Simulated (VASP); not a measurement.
The system is HoO3.

```
Ho O
1.0
     3.74523    0.00000    0.00000
     0.00000    3.74523    0.00000
     0.00000    0.00000    4.01755
Ho O
1 3
Direct
  0.00000 0.00000 0.50000
  0.50000 0.50000 0.00000
  0.00000 0.00000 0.00000
  0.50000 0.50000 0.50000
```

The cell was built from a structure type or drawn by symmetry, and may not be a known phase.

```yaml
Program: VASP 6.6.1
Task: relaxation of cell and atoms
Functional: PBE
Potentials_or_basis: VASP PAW PBE potentials, release 64 (Ho_3, O), 4f in core
Cutoff: 600 eV
k_mesh: 4 × 4 × 4
Occupations: gaussian, width 0.1 eV
Spin: no spin polarisation
```

At the start: pressure -2.2 GPa; volume 14.09 Å³/atom.

How do energy, volume and symmetry change on relaxing?

Over 9 steps the energy falls by 181.2 meV/atom and the volume is 12.28 Å³/atom (-12.9 %); space group P4/mmm (No. 123, to 0.1 Å) before and after.

The path:
```tsv
step	energy change (eV)	largest force (eV/Å)	pressure (GPa)	volume (Å³)
1	0.0000	0.0000	-2.19	56.35
2	-0.5452	0.0000	-10.33	54.49
3	-0.5450	0.0000	-10.49	54.50
4	-0.6889	0.0000	5.71	47.05
5	-0.7218	0.0000	-0.37	49.11
6	-0.7218	0.0000	-0.10	49.01
7	-0.7232	0.0000	0.02	49.05
8	-0.7243	0.0000	0.57	49.16
9	-0.7247	0.0000	0.26	49.11
```

Final structure:
```yaml
crystal:
  lattice:
    - [3.39931, 0.00000, 0.00000]
    - [0.00000, 3.39931, 0.00000]
    - [0.00000, 0.00000, 4.24959]
  atoms:
    - { symbol: Ho, position: [0.00000, 0.00000, 0.50000] }
    - { symbol: O, position: [0.50000, 0.50000, 0.00000] }
    - { symbol: O, position: [0.00000, 0.00000, 0.00000] }
    - { symbol: O, position: [0.50000, 0.50000, 0.50000] }
```

Caveat: the k points lie up to 0.46 Å⁻¹ apart in the final cell, too coarse for converged energies and pressures of a metal; an odd number of electrons without spin polarisation forces a metal; a magnetic or distorted state may lie lower; the run has no spin polarisation.

Time and hardware: the PBE cell relaxation behind this (4 atoms in its input) needed 88 s (wall time) on one MPI rank of Intel Xeon 6975P-C (Granite Rapids). Command: `mpirun -np 1 vasp_std > vasp.out`. The host was shared with other jobs.
